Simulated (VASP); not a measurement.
Runs of VASP 6.6.1 on TaN. The structure is that of space group P-6m2 (No. 187), or close to it. The cells are those of the table. 

```csv
level,spin,cell,k mesh,cutoff (eV),smearing,k mesh for the DOS,occupations for the DOS,grid for exact exchange (PRECFOCK),share of exact exchange,second try,gap on the mesh (eV),pressure (GPa),moment (μB)
PBEsol,collinear,"a = 2.938, b = 2.937, c = 2.888 Å, angles 89.9, 90.4, 120.1°, 2 atoms",8 × 8 × 7,520,gaussian 0.02 eV,12 × 12 × 11,tetrahedron,-,-,-,-,-,0.00
PBEsol-based global hybrid with 25 % exact exchange,off,"a = 2.938, b = 2.938, c = 2.883 Å, angles 90.0, 90.0, 120.0°, 2 atoms",5 × 5 × 5,520,fermi-dirac 0.05 eV,-,-,Normal,0.25,-,0.71,(a),-
B3LYP,off,"a = 2.938, b = 2.938, c = 2.883 Å, angles 90.0, 90.0, 120.0°, 2 atoms",5 × 5 × 5,520,fermi-dirac 0.05 eV,-,-,Normal,0.2,-,none,7.9,-
PBE0,off,"a = 2.878, b = 2.878, c = 2.824 Å, angles 90.0, 90.0, 120.0°, 2 atoms",6 × 6 × 4,520,fermi-dirac 0.05 eV,-,-,Normal,0.25,-,none,21.7,-
PBE0,off,"a = 2.918, b = 2.918, c = 2.864 Å, angles 90.0, 90.0, 120.0°, 2 atoms",6 × 6 × 4,520,fermi-dirac 0.05 eV,-,-,Normal,0.25,-,none,(b),-
revPBE,"non-collinear, zero start, SOC","a = 2.938, b = 2.938, c = 2.883 Å, angles 90.0, 90.0, 120.0°, 2 atoms",10 × 10 × 9,520,methfessel-paxton 0.1 eV,-,-,-,-,-,-,(c),0.00
PBEsol-based global hybrid with 25 % exact exchange,off,"a = 2.912, b = 2.912, c = 2.855 Å, angles 90.0, 90.0, 120.0°, 2 atoms",5 × 5 × 5,520,fermi-dirac 0.05 eV,-,-,Normal,0.25,-,0.72,-0.7,-
PBE0,off,"a = 2.898, b = 2.898, c = 2.844 Å, angles 90.0, 90.0, 120.0°, 2 atoms",6 × 6 × 4,520,fermi-dirac 0.05 eV,-,-,Normal,0.25,-,none,12.3,-
PBE0,off,"a = 2.977, b = 2.977, c = 2.921 Å, angles 90.0, 90.0, 120.0°, 2 atoms",6 × 6 × 4,640,fermi-dirac 0.05 eV,-,-,Normal,0.25,timeout,none,-16.8,-
r2SCAN0,off,"a = 2.938, b = 2.938, c = 2.883 Å, angles 90.0, 90.0, 120.0°, 2 atoms",5 × 5 × 5,710,fermi-dirac 0.05 eV,-,-,Normal,0.25,not_converged,0.75,-5.9,-
PBE0,off,"a = 2.938, b = 2.938, c = 2.883 Å, angles 90.0, 90.0, 120.0°, 2 atoms",6 × 6 × 4,640,fermi-dirac 0.05 eV,-,-,Normal,0.25,timeout,none,-3.9,-
```

Alike in all rows: task single point; potentials or basis VASP PAW PBE potentials, release 64 (Ta_pv, N).

Fill in the values left out.

(a) -10.8; (b) 3.8; (c) 9.2.

Caveats: some runs use coarse meshes; the PAW data sets were made with another functional, which shifts forces and pressure a little; spin-orbit coupling is left out, which moves the levels of the heavy elements (at least some runs); the cell stands under pressure (at least some runs).

A k mesh can miss the band edges, and rows without SOC leave out spin-orbit coupling on Ta.

A gap of «none» marks levels without a gap at the run's occupations.

Timing: 11 timed runs behind this (inputs of 2 atoms) took 79 s to 2.2 h of wall time each (median 17 min), on 1 to 8 MPI ranks of various AMD EPYC and Intel Xeon processors. Of these: revPBE single point with spin-orbit coupling, 79 s on one MPI rank; B3LYP single point, 4.8 min on one MPI rank; PBE0 single point (5 runs), 3.9 to 26 min each on 1 to 8 MPI ranks; r2SCAN0 single point, 2.2 h on 4 MPI ranks. Launch command of the longest: `mpirun -np 4 vasp_std > vasp.out`. The times give a sense of scale, and aren't a controlled comparison. The hosts were shared with other jobs, which can slow a run.
